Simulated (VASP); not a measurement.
Here is a VASP 6.6.1 calculation.

The input INCAR:

```
SYSTEM = H2C9
  ALGO = Normal
  DIPOL = 0.5 0.5 0.359
  EDIFF = 1E-6
  EDIFFG = -0.03
  ENCUT = 520
  IBRION = 2
  IDIPOL = 3
  ISIF = 2
  ISMEAR = 0
  KPAR = 2
  LASPH = .True.
  LCHARG = .False.
  LDIPOL = .True.
  LREAL = Auto
  LWAVE = .False.
  NELM = 60
  NSW = 50
  PREC = Accurate
  SIGMA = 0.05
```

Contents of KPOINTS:

```
k-points
0
Gamma
  10 5 1
  0 0 0
```

Contents of POSCAR:

```
H2C9
1.0
    2.4973154970      0.0000000000      0.0000000000
    0.0000000000      4.9946309939      0.0000000000
    0.0000000000      0.0000000000     20.5658806949
C H
18 4
Selective dynamics
Direct
    0.0000000000      0.2500000000      0.2262196243  F F F
    0.0000000000      0.7500000000      0.2262196243  F F F
    0.0000000000      0.5000000000      0.2691516229  F F F
    0.0000000000      0.0000000000      0.2691516229  F F F
    0.5000000000      0.5000000000      0.3120836215  F F F
    0.5000000000      0.0000000000      0.3120836215  F F F
    0.5000000000      0.7500000000      0.3550156201  F F F
    0.5000000000      0.2500000000      0.3550156201  F F F
    0.0000000000      0.7530664638      0.3979327939  T T T
    0.0000000000      0.2469335362      0.3979327939  T T T
    0.0000000000      0.0000000000      0.4445598973  T T T
    0.0000000000      0.5000000000      0.4376153091  T T T
    0.5000000000      0.0000000000      0.4902085694  T T T
    0.5000000000      0.5000000000      0.4778767400  T T T
    0.5000000000      0.2678065096      0.5289305012  T T T
    0.5000000000      0.7321934904      0.5289305012  T T T
    0.0000000000      0.3627397278      0.5617326930  T T F
    0.0000000000      0.6372602722      0.5617326930  T T F
   -0.2843917683      0.2504266612      0.1890712551  F F F
    0.2843917683      0.2504266612      0.1890712551  F F F
    0.2843917683      0.7495733388      0.1890712551  F F F
   -0.2843917683      0.7495733388      0.1890712551  F F F
```

Potentials or basis: VASP PAW LDA potentials, release 64 (C, H).

Run with:

```sh
$ cat potpaw_LDA.64/C/POTCAR potpaw_LDA.64/H/POTCAR > POTCAR
$ mpirun -np 2 vasp_std > vasp.out
```

(1) Predict the band gap on the k mesh.

(2) Estimate the energy gained by relaxing.

Results:

(1) 1.10 eV (least direct gap 1.16 eV).

(2) 0.0 meV/atom.

Timing: the LDA relaxation behind this (22 atoms in its input) took 5.5 min of wall time on 2 MPI ranks of Intel Xeon Platinum 8488C (Sapphire Rapids). The host was shared, so the time is rough.
